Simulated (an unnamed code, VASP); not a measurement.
## Two plane-wave programs on SiC

POSCAR

```
SiC
1.0
    3.0751950076      0.0000000000      0.0000000000
   -1.5375975038      2.6631969982      0.0000000000
    0.0000000000      0.0000000000      5.0481668526
Si C
2 2
Direct
    0.3333333333      0.6666666667      0.0046028828
    0.6666666667      0.3333333333      0.5046028828
    0.4058721524      0.7197687678      0.4200154590
    0.6666666667      0.3333333333      0.8803971172
```

The input INCAR.step1:

```
PREC = Accurate
ENCUT = 520
ISMEAR = 0
SIGMA = 0.05
LREAL = F
LASPH = T
NELM = 60
NBANDS = 16
GGA = PE
ALGO = Normal
EDIFF = 1E-4
LWAVE = T
LCHARG = F
```

INCAR.step2

```
PREC = Accurate
ENCUT = 520
EDIFF = 1E-7
ISMEAR = 0
SIGMA = 0.05
LREAL = F
LASPH = T
NELM = 60
ALGO = Normal
ISIF = 2
LWAVE = F
LCHARG = F
METAGGA = R2SCAN
LMIXTAU = T
NBANDS = 16
ISTART = 1
```

KPOINTS

```
regular mesh
0
Gamma
  12 12 6
```

Input for the unnamed code:

```yaml
crystal:
  lattice:
    - [3.0751950076, 0.0, 0.0]
    - [-1.5375975038, 2.6631969982, 0.0]
    - [0.0, 0.0, 5.0481668526]
  atoms:
    - { symbol: Si, position: [0.3333333333, 0.6666666667, 0.0046028828] }
    - { symbol: Si, position: [0.6666666667, 0.3333333333, 0.5046028828] }
    - { symbol: C, position: [0.4058721524, 0.7197687678, 0.420015459] }
    - { symbol: C, position: [0.6666666667, 0.3333333333, 0.8803971172] }
basis:
  ecutwfc: 500
kpoints:
  mp_grid: { grid: [12, 12, 6] }
hamiltonian:
  xc: r2scan
scf:
  occupations: { method: gaussian, width: 0.05 }
output:
  forces: true
  stress: true
  eigenvalues: true
```

Alike in both runs: task single point; functional r2SCAN; k mesh 12 × 12 × 6; occupations gaussian, width 0.05 eV; no spin polarisation.

|  | VASP | unnamed code |
| --- | --- | --- |
| version | VASP 6.6.1 | unnamed code |
| potentials or method | VASP PAW PBE potentials, release 64 (Si, C) | scalar-relativistic, plane waves, PAW |
| plane-wave cutoff (eV) | 520 | 500 |
| valence electrons in the cell | 16 | 16 |

The unnamed code gave:

```
gap on the k mesh at the Fermi level (eV)                     : 2.41
least direct gap on the mesh (eV)                             : 4.45
pressure (GPa)                                                : 5.8
traceless stress, the component that is largest in VASP (GPa) : 12.43
rms of the force components (eV/Å)                            : 2.326
```

Q: Which values does VASP return?

A: gap on the k mesh at the Fermi level (eV): 2.42; least direct gap on the mesh (eV): 4.46; pressure (GPa): 5.6; traceless stress, the component that is largest in VASP (GPa): 12.32; rms of the force components (eV/Å): 2.322.

VASP's potentials were made for PBE, not for r2SCAN. Atom by atom the forces differ by 0.006 eV/Å (rms over components).

Run times:

- unnamed code: 16 s of wall time on 2 threads of a virtual AMD Turin (Zen 5), started by `dft run input.yaml --threads 2 --pin off --max-ram 5120MiB --backend cpu --events-out ev --progress --plain --runs-dir out`.

Each time is that of a single run on a host shared with other jobs, which can slow it. A time includes anything else that the run computed. The unnamed code was a development build.
